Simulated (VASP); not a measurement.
# Sc2H in VASP: single point with PBE

Aim: the single point of Sc2H with PBE.

Everything below comes from runs of VASP 6.6.1. Logs are shortened: lines on timing, memory, paths and dates and some standing lists are left out, and cuts for length are marked.

**1. The cell of the first run**

The typed cell holds 3 atoms: a = 3.324 Å, b = 3.324 Å, c = 5.106 Å, α = 90.00°, β = 90.00°, γ = 60.00°.

**2. Single point, PBE**

INCAR

```
SYSTEM = Sc2H
ALGO = Normal
EDIFF = 1E-7
ENCUT = 520
GGA = PE
ISIF = 2
ISMEAR = 0
LASPH = .TRUE.
LCHARG = .FALSE.
LREAL = .FALSE.
LWAVE = .FALSE.
NBANDS = 18
NELM = 60
PREC = Accurate
SIGMA = 0.1
```

KPOINTS

```
k-points
0
G
  14 14 8
  0 0 0
```

POSCAR

```
Sc2H
1.0
    2.8744698559     -1.6617410226      0.1487753578
    2.8744698559      1.6617410226      0.1487753578
   -0.2641649345      0.0000000000      5.0993627191
Sc H
2 1
Direct
    0.8332463275      0.8332463275      0.7545927560
    0.1667536725      0.1667536725      0.2454072440
    0.5000000000      0.5000000000      0.0000000000
```

Potentials or basis: VASP PAW PBE potentials, release 64 (Sc_sv, H).

On the command line:

```bash
cat potpaw_PBE.64/Sc_sv/POTCAR potpaw_PBE.64/H/POTCAR > POTCAR
mpirun -np 1 vasp_std > vasp.out
```

OUTCAR:

```text
SYSTEM = Sc2H
   EDIFF = 1E-7
   ENCUT = 520
   GGA = PE
   ISIF = 2
   ISMEAR = 0
   LASPH = .TRUE.
   LREAL = .FALSE.
   NELM = 60
   PREC = Accurate

 ion  position               nearest neighbor table
   1  0.833  0.833  0.755-   2 3.16   2 3.16   2 3.16   2 3.23   2 3.23   2 3.23
   2  0.167  0.167  0.245-   1 3.16   1 3.16   1 3.16   1 3.23   1 3.23   1 3.23
   3  0.500  0.500  0.000-

  LATTYP: Found a base centered monoclinic cell.
 ALAT       =     5.7566348015
 B/A-ratio  =     0.5773307079
 C/A-ratio  =     0.8870113612
 COS(beta)  =    -0.0000459016

  Lattice vectors:

 A1 = (   2.8744698559,  -1.6617410226,   0.1487753578)
 A2 = (   2.8744698559,   1.6617410226,   0.1487753578)
 A3 = (  -0.2641649345,   0.0000000000,   5.0993627191)

Analysis of symmetry for initial positions (statically):
=====================================================================
 Subroutine PRICEL returns:
 Original cell was already a primitive cell.

 Routine SETGRP: Setting up the symmetry group for a
 base centered monoclinic supercell.

 Subroutine GETGRP returns: Found  4 space group operations
 (whereof  4 operations were pure point group operations)
 out of a pool of  4 trial point group operations.

The static configuration has the point symmetry C_2h.

Analysis of symmetry for dynamics (positions and initial velocities):
=====================================================================
 Subroutine PRICEL returns:
 Original cell was already a primitive cell.

 Routine SETGRP: Setting up the symmetry group for a
 base centered monoclinic supercell.

 Subroutine GETGRP returns: Found  4 space group operations
 (whereof  4 operations were pure point group operations)
 out of a pool of  4 trial point group operations.

The dynamic configuration has the point symmetry C_2h.

 Subroutine INISYM returns: Found  4 space group operations
 (whereof  4 operations are pure point group operations),
 and found     1 'primitive' translations

----------------------------------------------------------------------------------------

                                     Primitive cell

  volume of cell :      48.8461

  direct lattice vectors                    reciprocal lattice vectors
     2.874469856 -1.661741023  0.148775358     0.173479981 -0.300889244  0.008986874
     2.874469856  1.661741023  0.148775358     0.173479981  0.300889244  0.008986874
    -0.264164935  0.000000000  5.099362719    -0.010122656  0.000000000  0.195578547

  length of vectors
     3.323566501  3.323566501  5.106200471     0.347434029  0.347434029  0.195840333

  position of ions in fractional coordinates (direct lattice)
     0.833246327  0.833246327  0.754592756
     0.166753673  0.166753673  0.245407244
     0.500000000  0.500000000  0.000000000

  ion indices of the primitive-cell ions
   primitive index   ion index
                 1           1
                 2           2
                 3           3

----------------------------------------------------------------------------------------

 KPOINTS: k-points

Automatic generation of k-mesh.
 Grid dimensions read from file:
 generate k-points for:   14   14    8

 Generating k-lattice:

  Cartesian coordinates                     Fractional coordinates (reciprocal lattice)
     0.012391427 -0.021492089  0.000641920     0.071428571  0.000000000 -0.000000000
     0.012391427  0.021492089  0.000641920     0.000000000  0.071428571 -0.000000000
    -0.001265332  0.000000000  0.024447318     0.000000000  0.000000000  0.125000000

  Length of vectors
     0.024816716  0.024816716  0.024480042

  Shift w.r.t. Gamma in fractional coordinates (k-lattice)
     0.000000000  0.000000000  0.000000000

 Subroutine IBZKPT returns following result:
 ===========================================

 Found    429 irreducible k-points:

 Following reciprocal coordinates:
            Coordinates               Weight
  0.000000  0.000000  0.000000      1.000000
  0.071429  0.000000 -0.000000      4.000000
  0.142857 -0.000000  0.000000      4.000000
  0.214286 -0.000000  0.000000      4.000000
  0.285714  0.000000  0.000000      4.000000
  0.357143 -0.000000  0.000000      4.000000
[... 16 lines left out ...]
  0.214286  0.142857  0.000000      4.000000
  0.285714  0.142857  0.000000      4.000000
 [... further k-points ...]
   k-points           NKPTS =    429   k-points in BZ     NKDIM =    429   number of bands    NBANDS=     18
   number of dos      NEDOS =    301   number of ions     NIONS =      3
   total plane-waves  NPLWV =  31360
   dimension x,y,z NGX =    28 NGY =   28 NGZ =   40
   dimension x,y,z NGXF=    56 NGYF=   56 NGZF=   80
   ions per type =               2   1
   NGX,Y,Z   is equivalent  to a cutoff of  14.01, 14.01, 13.02 a.u.
   NGXF,Y,Z  is equivalent  to a cutoff of  28.01, 28.01, 26.05 a.u.
 SYSTEM =  Sc2H
   PREC   = accura    normal or accurate (medium, high low for compatibility)
   ISTART =      0    job   : 0-new  1-cont  2-samecut
   ICHARG =      2    charge: 1-file 2-atom 10-const
   ISPIN  =      1    spin polarized calculation?
   LNONCOLLINEAR =      F non collinear calculations
   LSORBIT =      F    spin-orbit coupling
   LASPH  =      T    aspherical Exc in radial PAW
   ENCUT  =  520.0 eV  38.22 Ry    6.18 a.u.   6.18  6.18  9.49*2*pi/ulx,y,z
   NELM   =     60;   NELMIN=  2; NELMDL= -5     # of ELM steps
   EDIFF  = 0.1E-06   stopping-criterion for ELM
   LREAL  =      F    real-space projection
   EDIFFG = 0.1E-05   stopping-criterion for IOM
   NSW    =      0    number of steps for IOM
   IBRION =     -1    ionic relax: 0-MD 1-quasi-New 2-CG
   NFREE  =      0    steps in history (QN), initial steepest desc. (CG)
   ISIF   =      2    stress and relaxation
   ISYM   =      2    0-nonsym 1-usesym 2-fastsym
   POTIM  = 0.5000    time-step for ionic-motion
   TEBEG  =    0.0;   TEEND  =   0.0 temperature during run
   PSTRESS=    0.0 pullay stress
   NELECT =      23.0000    total number of electrons
   NUPDOWN=      -1.0000    fix difference up-down
   EMIN   =  10.00;   EMAX   =-10.00  energy-range for DOS
   EFERMI =   0.00;   METHOD = LEGACY
   ISMEAR =     0;   SIGMA  =   0.10  broadening in eV -4-tet -1-fermi 0-gaus
   EFERMI_NEDOS =   21; number of points for ismear=-14 and -15
   IALGO  =     38    algorithm
   IMIX   =      4    mixing-type and parameters
     AMIX     =   0.40;   BMIX     =  1.00
     AMIX_MAG =   1.60;   BMIX_MAG =  1.00
  volume/ion in A,a.u.               =      16.28       109.88
  Fermi-wavevector in a.u.,A,eV,Ry     =   1.273623  2.406798 22.070214  1.622115
  Thomas-Fermi vector in A             =   2.406436
   LORBIT       =      0    0 simple, 1 ext, 2 COOP (PROOUT), +10 PAW based schemes
   GGA     = PE    functional components
   LHFCALC =     F    Hartree Fock is set to
   AEXX    =    0.0000 exact exchange contribution
   IVDW    =     0    specifies the selected vdW correction
   LEPSILON=     F    determine dielectric tensor
   LRPA    =     F    only Hartree local field effects (RPA)
 non-spin polarized calculation
 Gauss-broadening in eV      SIGMA  =   0.10
  energy-cutoff  :      520.00
  volume of cell :       48.85
 maximum number of plane-waves:      1339
 NGX is ok and might be reduce to    28
   NGX = 13   NGY = 13   NGZ = 19

 number of electron      23.0000000 magnetization

 Free energy of the ion-electron system (eV)
  ---------------------------------------------------
  ext. energy  EPLUGINS =         0.00000000
  ---------------------------------------------------
  free energy    TOTEN  =       -16.69052561 eV

  energy without entropy =      -16.67688216  energy(sigma->0) =      -16.68370389

 E-fermi :   4.0710     XC(G=0): -10.1966

 val. band max:        4.0498049609   @ k =  -0.3571   0.0714   0.2500
 cond. band min:       4.0769837319   @ k =   0.3571   0.1429   0.3750
 fundamental gap:      0.0271787710
 Fermi energy:         4.0709924092

 k-point     1 :       0.0000    0.0000    0.0000
  band No.  band energies     occupation
      1     -45.3330      2.00000
      2     -45.2527      2.00000
      3     -24.2164      2.00000
      4     -23.8171      2.00000
      5     -23.8169      2.00000
      6     -23.7429      2.00000
[... 10 lines left out ...]
     17       6.3036      0.00000
     18       6.3058      0.00000

 k-point     2 :       0.0714    0.0000   -0.0000
  band No.  band energies     occupation
      1     -45.3305      2.00000
      2     -45.2520      2.00000
      3     -24.2092      2.00000
      4     -23.8301      2.00000
      5     -23.8217      2.00000
      6     -23.7565      2.00000
[... 10 lines left out ...]
     17       6.2053      0.00000
     18       6.2603      0.00000

 k-point     3 :       0.1429   -0.0000    0.0000
  band No.  band energies     occupation
      1     -45.3233      2.00000
      2     -45.2502      2.00000
      3     -24.1882      2.00000
      4     -23.8668      2.00000
      5     -23.8346      2.00000
      6     -23.7942      2.00000
[... 10 lines left out ...]
     17       6.3192      0.00000
     18       6.3729      0.00000

 k-point     4 :       0.2143   -0.0000    0.0000
  band No.  band energies     occupation
      1     -45.3127      2.00000
      2     -45.2479      2.00000
      3     -24.1558      2.00000
      4     -23.9207      2.00000
      5     -23.8524      2.00000
      6     -23.8468      2.00000
[... 375 lines left out ...]
      4     -23.8667      2.00000
      5     -23.8347      2.00000
      6     -23.7943      2.00000
[... 10 lines left out ...]
     17       6.3188      0.00000
     18       6.3737      0.00000

 k-point    23 :       0.2143    0.1429    0.0000
  band No.  band energies     occupation
      1     -45.3168      2.00000
      2     -45.2487      2.00000
      3     -24.1684      2.00000
      4     -23.8942      2.00000
      5     -23.8611      2.00000
      6     -23.8143      2.00000
[... 10 lines left out ...]
     17       6.4200      0.00000
     18       6.6285      0.00000

 k-point    24 :       0.2857    0.1429    0.0000
  band No.  band energies     occupation
      1     -45.3069      2.00000
      2     -45.2470      2.00000
      3     -24.1377      2.00000
      4     -23.9269      2.00000
      5     -23.9121      2.00000
      6     -23.8328      2.00000
[... 10 lines left out ...]
     17       6.5784      0.00000
     18       6.9973      0.00000

 [... further k-points ...]
[... 5 lines left out ...]
  --------------------------------------------------------------------------------------
  -------------------------------------------------------------------------------------
  Total        0.0344447      0.0396663      0.0205559      0.0000000      0.0000000     -0.0004864
  in kB        1.1298055      1.3010751      0.6742443      0.0000000      0.0000000     -0.0159531
  external PRESSURE =       1.0350416 kB  Pullay stress =       0.0000000 kB

 VOLUME and BASIS-vectors are now :
 -----------------------------------------------------------------------------
  energy-cutoff  :      520.00
  volume of cell :       48.85
      direct lattice vectors                 reciprocal lattice vectors
     2.874469856 -1.661741023  0.148775358     0.173479981 -0.300889244  0.008986874
     2.874469856  1.661741023  0.148775358     0.173479981  0.300889244  0.008986874
    -0.264164935  0.000000000  5.099362719    -0.010122656  0.000000000  0.195578547

 POSITION                                       TOTAL-FORCE (eV/Angst)
 -----------------------------------------------------------------------------------
      4.59095      0.00000      4.09588         0.002399      0.000000     -0.007456
      0.89383      0.00000      1.30104        -0.002399      0.000000      0.007456
      2.87447      0.00000      0.14878         0.000000      0.000000      0.000000
 -----------------------------------------------------------------------------------
    total drift:                               -0.000000     -0.000000     -0.000000

  FREE ENERGIE OF THE ION-ELECTRON SYSTEM (eV)
  ---------------------------------------------------
  free  energy   TOTEN  =       -16.6905256127 eV

  energy  without entropy=      -16.6768821645  energy(sigma->0) =      -16.68370389
```

It took 4.3 min on 1 thread of AMD EPYC 9R45 (Zen 5), shared host; peak memory 0.42 GiB.

What came out:

```
Free energy   : -16.6905 eV
Pressure      : 0.1 GPa
Largest force : 0.008 eV/Å
```

Forces on the atoms (eV/Å):
```
Sc   0.002  0.000 -0.007
Sc  -0.002  0.000  0.007
H    0.000  0.000  0.000
```
